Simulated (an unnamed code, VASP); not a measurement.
**Two plane-wave programs on Cd2Se3**

File INCAR:

```
PREC = Accurate
ENCUT = 600
EDIFF = 1E-7
ISMEAR = 0
SIGMA = 0.1
LREAL = False
LASPH = True
NELM = 100
ALGO = Fast
ISIF = 3
LWAVE = False
LCHARG = False
GGA = PE
IBRION = 2
NSW = 100
EDIFFG = -0.01
```

The input KPOINTS:

```
regular mesh
0
Gamma
  12 12 12
```

File POSCAR:

```
Cd2Se3
1.0
    2.1322001595      1.2310263361      8.2613663653
   -2.1322001595      1.2310263361      8.2613663653
    0.0000000000     -2.4620526721      8.2613663653
Cd Se
2 3
Direct
    0.2325266094      0.2325266094      0.2325266094
    0.7674733906      0.7674733906      0.7674733906
    0.9514364395      0.9514364395      0.9514364395
    0.0485635605      0.0485635605      0.0485635605
    0.5000000000      0.5000000000      0.5000000000
```

Input for the unnamed code:

```yaml
crystal:
  lattice:
    - [2.1322001595, 1.2310263361, 8.2613663653]
    - [-2.1322001595, 1.2310263361, 8.2613663653]
    - [0.0, -2.4620526721, 8.2613663653]
  atoms:
    - { symbol: Cd, position: [0.2325266094, 0.2325266094, 0.2325266094] }
    - { symbol: Cd, position: [0.7674733906, 0.7674733906, 0.7674733906] }
    - { symbol: Se, position: [0.9514364395, 0.9514364395, 0.9514364395] }
    - { symbol: Se, position: [0.0485635605, 0.0485635605, 0.0485635605] }
    - { symbol: Se, position: [0.5, 0.5, 0.5] }
basis:
  ecutwfc: 420
kpoints:
  mp_grid: { grid: [12, 12, 12] }
hamiltonian:
  xc: pbe
scf:
  occupations: { method: gaussian, width: 0.1 }
output:
  forces: true
  stress: true
  eigenvalues: true
relax:
  adjacent_minimum: "off"
  f_tol: 0.01
  max_steps: 80
  cell: { stress_tol: 0.05 }
```

Alike in both runs: task relaxation of cell and atoms; functional PBE; k mesh 12 × 12 × 12; occupations gaussian, width 0.1 eV; no spin polarisation.

```csv
,VASP,unnamed code
version,VASP 6.6.1,unnamed code
potentials or method,"VASP PAW PBE potentials, release 64 (Cd, Se)","scalar-relativistic, plane waves, PAW"
plane-wave cutoff (eV),600,420
valence electrons in the cell,42,88
```

|  | VASP | unnamed code | unnamed code less VASP |
| --- | --- | --- | --- |
| gap on the k mesh at the Fermi level, each at its own relaxed structure (eV) | none | none | - |
| relaxed volume (Å³/atom) | 26.16 | 26.04 | -0.116 |
| relaxed length of the cell vector where the two differ most in proportion (Å) | 8.650 | 8.648 | -0.0019 |

A gap of «none» marks a metal or a gap that the smearing closes. VASP's potentials hold 42 valence electrons a cell and the unnamed code's 88, so a difference there can come from the potentials and not from the codes.

Time and hardware:

- unnamed code: 290 s of wall time on 1 thread of an Arm Neoverse V2, started by `dft run input.yaml --threads 1 --pin off --max-ram 2560MiB --backend cpu --events-out ev --progress --plain --runs-dir out`.

Each run was timed once on a host shared with other jobs, which can slow it. The unnamed code's time covers its whole relaxation, of 4 steps. The unnamed code was a development build.
